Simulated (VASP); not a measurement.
# PdPt2Se6 (P-3m1) in VASP: a series of runs

Runs on PdPt2Se6. Level: PBE. Tasks: single point.

Program: VASP 6.6.1. These are calculated values, not measurements. Logs are shortened: lines on timing, memory, paths and dates and some standing lists are left out, and cuts for length are marked.

**1. The cell of the first run**

Symmetry: P-3m1, No. 164, trigonal system. The conventional cell has a = 3.749 Å, b = 3.749 Å, c = 18.977 Å, α = 90.00°, β = 90.00°, γ = 120.00°. Pd (site symmetry -3m) has 6 Se at 2.53 Å within 3.3 Å. Within 3.3 Å of Pt (site symmetry 3m) lie 6 Se at 2.53 Å. Within 3.4 Å of Se (site symmetry 3m) lie 3 Pd at 2.53 Å and 3 Se at 3.39 Å. Se (site symmetry 3m) has 3 Pt at 2.53 Å and 3 Se at 3.40 Å within 3.4 Å. Within 3.4 Å of Se (site symmetry 3m) lie 3 Pt at 2.53 Å and 3 Se at 3.40 Å.

**2. Single point, PBE**

Contents of INCAR:

```
SYSTEM = PdPt2Se6
PREC = Accurate
ENCUT = 500
EDIFF = 1E-6
ISMEAR = 0
SIGMA = 0.01
LREAL = .False.
LASPH = .True.
NELM = 120
ALGO = Normal
ISIF = 2
LWAVE = .False.
LCHARG = .False.
GGA = PE
NBANDS = 43
GGA_COMPAT = .False.
```

Contents of KPOINTS:

```
regular mesh
0
Gamma
  12 12 2
  0 0 0
```

Contents of POSCAR:

```
PdPt2Se6
1.0
    3.7490124479      0.0000000289      0.0000000000
   -1.8745062490      3.2467400046      0.0000000000
    0.0000000000      0.0000000000     18.9769608168
Pd Pt Se
1 2 6
Direct
    0.0000000000      0.0000000000      0.0000000000
    0.0000000000      0.0000000000      0.3285775197
    0.0000000000      0.0000000000      0.6714224803
    0.3333333333      0.6666666667      0.0686917353
    0.3333333333      0.6666666667      0.3975558299
    0.3333333333      0.6666666667      0.7403316291
    0.6666666667      0.3333333333      0.2596683709
    0.6666666667      0.3333333333      0.6024441701
    0.6666666667      0.3333333333      0.9313082647
```

Potentials or basis: VASP PAW PBE potentials, release 64 (Pd, Pt, Se).

Launch:

```
> cat potpaw_PBE.64/Pd/POTCAR potpaw_PBE.64/Pt/POTCAR potpaw_PBE.64/Se/POTCAR > POTCAR
> mpirun -np 1 vasp_std > vasp.out
```

OUTCAR:

```text
SYSTEM = PdPt2Se6
   PREC = Accurate
   ENCUT = 500
   EDIFF = 1E-6
   ISMEAR = 0
   LREAL = .False.
   LASPH = .True.
   NELM = 120
   ISIF = 2
   GGA = PE

 ion  position               nearest neighbor table
   1  0.000  0.000  0.000-   4 2.53   9 2.53   9 2.53   4 2.53   9 2.53   4 2.53
   2  0.000  0.000  0.329-   7 2.53   7 2.53   7 2.53   5 2.53   5 2.53   5 2.53
   3  0.000  0.000  0.671-   6 2.53   6 2.53   6 2.53   8 2.53   8 2.53   8 2.53
   4  0.333  0.667  0.069-   1 2.53   1 2.53   1 2.53
   5  0.333  0.667  0.398-   2 2.53   2 2.53   2 2.53
   6  0.333  0.667  0.740-   3 2.53   3 2.53   3 2.53
   7  0.667  0.333  0.260-   2 2.53   2 2.53   2 2.53
   8  0.667  0.333  0.602-   3 2.53   3 2.53   3 2.53
   9  0.667  0.333  0.931-   1 2.53   1 2.53   1 2.53

  LATTYP: Found a hexagonal cell.
 ALAT       =     3.7490124479
 C/A-ratio  =     5.0618559102

  Lattice vectors:

 A1 = (   3.7490124479,   0.0000000289,   0.0000000000)
 A2 = (  -1.8745062490,   3.2467400046,   0.0000000000)
 A3 = (   0.0000000000,   0.0000000000,  18.9769608168)

Analysis of symmetry for initial positions (statically):
=====================================================================
 Subroutine PRICEL returns:
 Original cell was already a primitive cell.

 Routine SETGRP: Setting up the symmetry group for a
 hexagonal supercell.

 Subroutine GETGRP returns: Found 12 space group operations
 (whereof 12 operations were pure point group operations)
 out of a pool of 24 trial point group operations.

The static configuration has the point symmetry D_3d.

Analysis of symmetry for dynamics (positions and initial velocities):
=====================================================================
 Subroutine PRICEL returns:
 Original cell was already a primitive cell.

 Routine SETGRP: Setting up the symmetry group for a
 hexagonal supercell.

 Subroutine GETGRP returns: Found 12 space group operations
 (whereof 12 operations were pure point group operations)
 out of a pool of 24 trial point group operations.

The dynamic configuration has the point symmetry D_3d.

 Subroutine INISYM returns: Found 12 space group operations
 (whereof 12 operations are pure point group operations),
 and found     1 'primitive' translations

----------------------------------------------------------------------------------------

                                     Primitive cell

  volume of cell :     230.9889

  direct lattice vectors                    reciprocal lattice vectors
     3.749012448  0.000000029  0.000000000     0.266736910  0.154000629  0.000000000
    -1.874506249  3.246740005  0.000000000    -0.000000002  0.308001255  0.000000000
     0.000000000  0.000000000 18.976960817     0.000000000  0.000000000  0.052695477

  length of vectors
     3.749012448  3.749012448 18.976960817     0.308001255  0.308001255  0.052695477

  position of ions in fractional coordinates (direct lattice)
     0.000000000  0.000000000  0.000000000
     0.000000000  0.000000000  0.328577520
     0.000000000  0.000000000  0.671422480
     0.333333333  0.666666667  0.068691735
     0.333333333  0.666666667  0.397555830
     0.333333333  0.666666667  0.740331629
     0.666666667  0.333333333  0.259668371
     0.666666667  0.333333333  0.602444170
     0.666666667  0.333333333  0.931308265

  ion indices of the primitive-cell ions
   primitive index   ion index
                 1           1
                 2           2
                 3           3
                 4           4
                 5           5
                 6           6
                 7           7
                 8           8
                 9           9

----------------------------------------------------------------------------------------

 KPOINTS: regular mesh

Automatic generation of k-mesh.
 Grid dimensions read from file:
 generate k-points for:   12   12    2

 Generating k-lattice:

  Cartesian coordinates                     Fractional coordinates (reciprocal lattice)
     0.022228076  0.012833386  0.000000000     0.083333333  0.000000000  0.000000000
    -0.000000000  0.025666771  0.000000000    -0.000000000  0.083333333  0.000000000
     0.000000000  0.000000000  0.026347738     0.000000000  0.000000000  0.500000000

  Length of vectors
     0.025666771  0.025666771  0.026347738

  Shift w.r.t. Gamma in fractional coordinates (k-lattice)
     0.000000000  0.000000000  0.000000000

 Subroutine IBZKPT returns following result:
 ===========================================

 Found     38 irreducible k-points:

 Following reciprocal coordinates:
            Coordinates               Weight
  0.000000  0.000000  0.000000      1.000000
  0.083333  0.000000  0.000000      6.000000
  0.166667  0.000000  0.000000      6.000000
  0.250000  0.000000  0.000000      6.000000
  0.333333  0.000000  0.000000      6.000000
  0.416667  0.000000  0.000000      6.000000
[... 16 lines left out ...]
  0.250000  0.000000  0.500000      6.000000
  0.333333  0.000000  0.500000      6.000000
 [... further k-points ...]
   k-points           NKPTS =     38   k-points in BZ     NKDIM =     38   number of bands    NBANDS=     43
   number of dos      NEDOS =    301   number of ions     NIONS =      9
   total plane-waves  NPLWV = 109760
   dimension x,y,z NGX =    28 NGY =   28 NGZ =  140
   dimension x,y,z NGXF=    56 NGYF=   56 NGZF=  280
   ions per type =               1   2   6
   NGX,Y,Z   is equivalent  to a cutoff of  12.42, 12.42, 12.26 a.u.
   NGXF,Y,Z  is equivalent  to a cutoff of  24.83, 24.83, 24.53 a.u.
 SYSTEM =  PdPt2Se6
   PREC   = accura    normal or accurate (medium, high low for compatibility)
   ISTART =      0    job   : 0-new  1-cont  2-samecut
   ICHARG =      2    charge: 1-file 2-atom 10-const
   ISPIN  =      1    spin polarized calculation?
   LNONCOLLINEAR =      F non collinear calculations
   LSORBIT =      F    spin-orbit coupling
   LASPH  =      T    aspherical Exc in radial PAW
   ENCUT  =  500.0 eV  36.75 Ry    6.06 a.u.   6.84  6.84 34.60*2*pi/ulx,y,z
   NELM   =    120;   NELMIN=  2; NELMDL= -5     # of ELM steps
   EDIFF  = 0.1E-05   stopping-criterion for ELM
   LREAL  =      F    real-space projection
   EDIFFG = 0.1E-04   stopping-criterion for IOM
   NSW    =      0    number of steps for IOM
   IBRION =     -1    ionic relax: 0-MD 1-quasi-New 2-CG
   NFREE  =      0    steps in history (QN), initial steepest desc. (CG)
   ISIF   =      2    stress and relaxation
   ISYM   =      2    0-nonsym 1-usesym 2-fastsym
   POTIM  = 0.5000    time-step for ionic-motion
   TEBEG  =    0.0;   TEEND  =   0.0 temperature during run
   PSTRESS=    0.0 pullay stress
   NELECT =      66.0000    total number of electrons
   NUPDOWN=      -1.0000    fix difference up-down
   EMIN   =  10.00;   EMAX   =-10.00  energy-range for DOS
   EFERMI =   0.00;   METHOD = LEGACY
   ISMEAR =     0;   SIGMA  =   0.01  broadening in eV -4-tet -1-fermi 0-gaus
   EFERMI_NEDOS =   21; number of points for ismear=-14 and -15
   IALGO  =     38    algorithm
   IMIX   =      4    mixing-type and parameters
     AMIX     =   0.40;   BMIX     =  1.00
     AMIX_MAG =   1.60;   BMIX_MAG =  1.00
  volume/ion in A,a.u.               =      25.67       173.20
  Fermi-wavevector in a.u.,A,eV,Ry     =   1.078266  2.037627 15.818908  1.162657
  Thomas-Fermi vector in A             =   2.214200
   LORBIT       =      0    0 simple, 1 ext, 2 COOP (PROOUT), +10 PAW based schemes
   GGA     = PE    functional components
   LHFCALC =     F    Hartree Fock is set to
   AEXX    =    0.0000 exact exchange contribution
   IVDW    =     0    specifies the selected vdW correction
   LEPSILON=     F    determine dielectric tensor
   LRPA    =     F    only Hartree local field effects (RPA)
 non-spin polarized calculation
 Gauss-broadening in eV      SIGMA  =   0.01
  energy-cutoff  :      500.00
  volume of cell :      230.99
 maximum number of plane-waves:      5896
 NGX is ok and might be reduce to    28

 number of electron      65.9999994 magnetization

 Free energy of the ion-electron system (eV)
  ---------------------------------------------------
  ext. energy  EPLUGINS =         0.00000000
  ---------------------------------------------------
  free energy    TOTEN  =       -41.59808518 eV

  energy without entropy =      -41.59808518  energy(sigma->0) =      -41.59808518

 E-fermi :   3.4769     XC(G=0):  -9.1474

 val. band max:        3.3791530573   @ k =   0.0833   0.0833   0.0000
 cond. band min:       3.8102603307   @ k =   0.2500   0.0000   0.0000
 fundamental gap:      0.4311072734
 Fermi energy:         3.4768855974

 k-point     1 :       0.0000    0.0000    0.0000
  band No.  band energies     occupation
      1     -11.0009      2.00000
      2     -10.9786      2.00000
      3     -10.5054      2.00000
      4      -9.2467      2.00000
      5      -9.2162      2.00000
      6      -9.0008      2.00000
[... 35 lines left out ...]
     42       8.4172      0.00000
     43       8.5607      0.00000

 k-point     2 :       0.0833    0.0000    0.0000
  band No.  band energies     occupation
      1     -10.9287      2.00000
      2     -10.9065      2.00000
      3     -10.4431      2.00000
      4      -9.2513      2.00000
      5      -9.2212      2.00000
      6      -9.0004      2.00000
[... 35 lines left out ...]
     42       8.8580      0.00000
     43       8.9177      0.00000

 k-point     3 :       0.1667    0.0000    0.0000
  band No.  band energies     occupation
      1     -10.7214      2.00000
      2     -10.6997      2.00000
      3     -10.2644      2.00000
      4      -9.2654      2.00000
      5      -9.2372      2.00000
      6      -9.0005      2.00000
[... 35 lines left out ...]
     42       9.2469      0.00000
     43       9.5974      0.00000

 k-point     4 :       0.2500    0.0000    0.0000
  band No.  band energies     occupation
      1     -10.4086      2.00000
      2     -10.3883      2.00000
      3      -9.9960      2.00000
      4      -9.2890      2.00000
      5      -9.2645      2.00000
      6      -9.0055      2.00000
[... 863 lines left out ...]
     42       9.2614      0.00000
     43       9.3795      0.00000

 k-point    23 :       0.2500    0.0000    0.5000
  band No.  band energies     occupation
      1     -10.4077      2.00000
      2     -10.3892      2.00000
      3      -9.9958      2.00000
      4      -9.2946      2.00000
      5      -9.2585      2.00000
      6      -9.0060      2.00000
[... 35 lines left out ...]
     42       9.2187      0.00000
     43       9.7072      0.00000

 k-point    24 :       0.3333    0.0000    0.5000
  band No.  band energies     occupation
      1     -10.0468      2.00000
      2     -10.0305      2.00000
      3      -9.6856      2.00000
      4      -9.3231      2.00000
      5      -9.2996      2.00000
      6      -9.0252      2.00000
[... 35 lines left out ...]
     42       8.7932      0.00000
     43       9.6504      0.00000

 [... further k-points ...]
[... 5 lines left out ...]
  --------------------------------------------------------------------------------------
  -------------------------------------------------------------------------------------
  Total       -0.0289042     -0.0289042     -0.0264613      0.0000000      0.0000000      0.0000000
  in kB       -0.2004845     -0.2004845     -0.1835400      0.0000000      0.0000000      0.0000000
  external PRESSURE =      -0.1948363 kB  Pullay stress =       0.0000000 kB

 VOLUME and BASIS-vectors are now :
 -----------------------------------------------------------------------------
  energy-cutoff  :      500.00
  volume of cell :      230.99
      direct lattice vectors                 reciprocal lattice vectors
     3.749012448  0.000000029  0.000000000     0.266736910  0.154000629  0.000000000
    -1.874506249  3.246740005  0.000000000    -0.000000002  0.308001255  0.000000000
     0.000000000  0.000000000 18.976960817     0.000000000  0.000000000  0.052695477

 POSITION                                       TOTAL-FORCE (eV/Angst)
 -----------------------------------------------------------------------------------
      0.00000      0.00000      0.00000        -0.000000     -0.000000     -0.000000
      0.00000      0.00000      6.23540        -0.000000     -0.000000      0.000250
      0.00000      0.00000     12.74156        -0.000000      0.000000     -0.000250
     -0.00000      2.16449      1.30356        -0.000000      0.000000      0.000941
     -0.00000      2.16449      7.54440        -0.000000      0.000000     -0.002413
     -0.00000      2.16449     14.04924        -0.000000     -0.000000     -0.002173
      1.87451      1.08225      4.92772         0.000000     -0.000000      0.002173
      1.87451      1.08225     11.43256         0.000000      0.000000      0.002413
      1.87451      1.08225     17.67340         0.000000     -0.000000     -0.000941
 -----------------------------------------------------------------------------------
    total drift:                                0.000000      0.000000      0.000000

  FREE ENERGIE OF THE ION-ELECTRON SYSTEM (eV)
  ---------------------------------------------------
  free  energy   TOTEN  =       -41.5980851782 eV

  energy  without entropy=      -41.5980851782  energy(sigma->0) =      -41.59808518
```

Wall time 4.1 min (1 thread of Oxide Virtual Turin-like, shared host); peak memory 0.49 GiB.

What came out:

```yaml
Free_energy: -41.5981 eV
Pressure: 0.0 GPa
Band_gap_on_the_k_mesh: 0.43 eV (least direct gap 0.76 eV)
```

Forces on the atoms (eV/Å):
```
Pd   0.000  0.000  0.000
Pt   0.000  0.000  0.000
Pt   0.000  0.000  0.000
Se   0.000  0.000  0.001
Se   0.000  0.000 -0.002
Se   0.000  0.000 -0.002
Se   0.000  0.000  0.002
Se   0.000  0.000  0.002
Se   0.000  0.000 -0.001
```

Caveat: spin-orbit coupling is left out, which moves the levels of the heavy elements; this functional lacks dispersion, which binds layers or chains, so the pressure and a relaxed spacing across them are unreliable. A k mesh can miss the band edges.

**3. Single point, PBE**

Contents of INCAR:

```
SYSTEM = PdPt2Se6
ALGO = Normal ; EDIFF = 1E-6
ENCUT = 500 ; GGA = PE
GGA_COMPAT = .FALSE. ; ISIF = 2
ISMEAR = -5 ; LASPH = .TRUE.
LCHARG = .TRUE. ; LELF = .TRUE.
LREAL = .FALSE. ; LVHAR = .TRUE.
LWAVE = .FALSE. ; NBANDS = 43
NELM = 120 ; PREC = Accurate
SIGMA = 0.05
```

Contents of KPOINTS:

```
k-points
0
G
  12 12 2
  0 0 0
```

POSCAR is that of step 2.

Potentials or basis: VASP PAW PBE potentials, release 64 (Pd, Pt, Se).

Launch:

```
> cat potpaw_PBE.64/Pd/POTCAR potpaw_PBE.64/Pt/POTCAR potpaw_PBE.64/Se/POTCAR > POTCAR
> mpirun -np 1 vasp_std > vasp.out
```

Wall time 4.1 min (1 thread of Oxide Virtual Turin-like, shared host); peak memory 0.49 GiB.

It converged, with:

* Free energy: -41.5981 eV
* Pressure: 0.0 GPa
* Band gap on the k mesh: 0.43 eV (least direct gap 0.76 eV)

Forces on the atoms (eV/Å):
```
Pd   0.000  0.000  0.000
Pt   0.000  0.000  0.000
Pt   0.000  0.000  0.000
Se   0.000  0.000  0.001
Se   0.000  0.000 -0.002
Se   0.000  0.000 -0.002
Se   0.000  0.000  0.002
Se   0.000  0.000  0.002
Se   0.000  0.000 -0.001
```

Levels at points of the mesh, in eV from the valence-band top:
```
           k point  band 30  band 31  band 32  band 33  band 34  band 35  band 36  band 37
(0.00, 0.00, 0.00)    -0.46    -0.19    -0.19    -0.19     1.96     1.96     2.46     2.46
(0.50, 0.00, 0.00)    -2.06    -1.96    -1.67    -1.46     1.31     1.75     1.84     1.94
(0.00, 0.00, 0.50)    -0.46    -0.38    -0.19    -0.19     1.96     1.96     2.46     2.46
(0.50, 0.00, 0.50)    -1.96    -1.90    -1.87    -1.39     1.32     1.75     1.83     1.93
```

Caveat: spin-orbit coupling is left out, which moves the levels of the heavy elements; this functional lacks dispersion, which binds layers or chains, so the pressure and a relaxed spacing across them are unreliable. A k mesh can miss the band edges.
